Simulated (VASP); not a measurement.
The system is Zr3TiC4.

```
Zr Ti C
1.0
     3.45117   -4.88069    0.00000
     3.45117    4.88069    0.00000
     0.00000    0.00000    3.45117
Zr Ti C
3 1 4
Direct
  0.50000 0.50000 0.00000
  0.50000 0.00000 0.50000
  0.00000 0.50000 0.50000
  0.00000 0.00000 0.00000
  0.75000 0.25000 0.00000
  0.75000 0.75000 0.50000
  0.25000 0.25000 0.50000
  0.25000 0.75000 0.00000
```

| Quantity | Value |
| --- | --- |
| Program | VASP 6.6.1 |
| Task | relaxation of cell and atoms |
| Functional | PBE |
| Potentials or basis | VASP PAW PBE potentials, release 64 (Zr_sv, Ti_sv, C) |
| Cutoff | 600 eV |
| k mesh | 4 × 4 × 6 |
| Occupations | gaussian, width 0.1 eV |
| Spin | no spin polarisation |

At the start: pressure -25.5 GPa; volume 14.53 Å³/atom.

Question: Where does the relaxation end?

Answer: Over 9 steps the energy falls by 205.2 meV/atom and the volume is 12.38 Å³/atom (-14.8 %); space group Cmmm (No. 65, to 0.1 Å) before and after.

The path:
```
step  energy change (eV)  largest force (eV/Å)  pressure (GPa)  volume (Å³)
   1              0.0000                0.5458          -25.52       116.26
   2              1.4690                1.3978           65.48        81.50
   3             -1.5640                0.8953           -1.37        99.92
   4             -1.5680                0.9094           -0.02        99.30
   5             -1.5680                0.9168            0.71        98.98
   6             -1.6365                0.2145            0.73        98.73
   7             -1.6405                0.0267            0.79        98.66
   8             -1.6398                0.0134           -1.08        99.49
   9             -1.6414                0.0152           -0.02        99.01
```

Final structure:
```cif
data_structure
_symmetry_space_group_name_H-M 'P 1'
_symmetry_Int_Tables_number 1
_cell_length_a 5.6569
_cell_length_b 5.6569
_cell_length_c 3.2801
_cell_angle_alpha 90.000
_cell_angle_beta 90.000
_cell_angle_gamma 109.388
_cell_volume 99.01
loop_
_atom_site_label
_atom_site_type_symbol
_atom_site_fract_x
_atom_site_fract_y
_atom_site_fract_z
_atom_site_occupancy
Zr1 Zr 0.50000 0.50000 0.00000 1
Zr2 Zr 0.50000 0.00000 0.50000 1
Zr3 Zr 0.00000 0.50000 0.50000 1
Ti1 Ti 0.00000 0.00000 0.00000 1
C1 C 0.75485 0.24515 0.00000 1
C2 C 0.75956 0.75956 0.50000 1
C3 C 0.24044 0.24044 0.50000 1
C4 C 0.24515 0.75485 0.00000 1
```

The PBE cell relaxation behind this (8 atoms in its input) took 9.2 min (wall time) on one MPI rank of Intel Xeon 6975P-C (Granite Rapids). Command: `mpirun -np 1 vasp_std > vasp.out`. The host was shared with other jobs, which can slow a run.
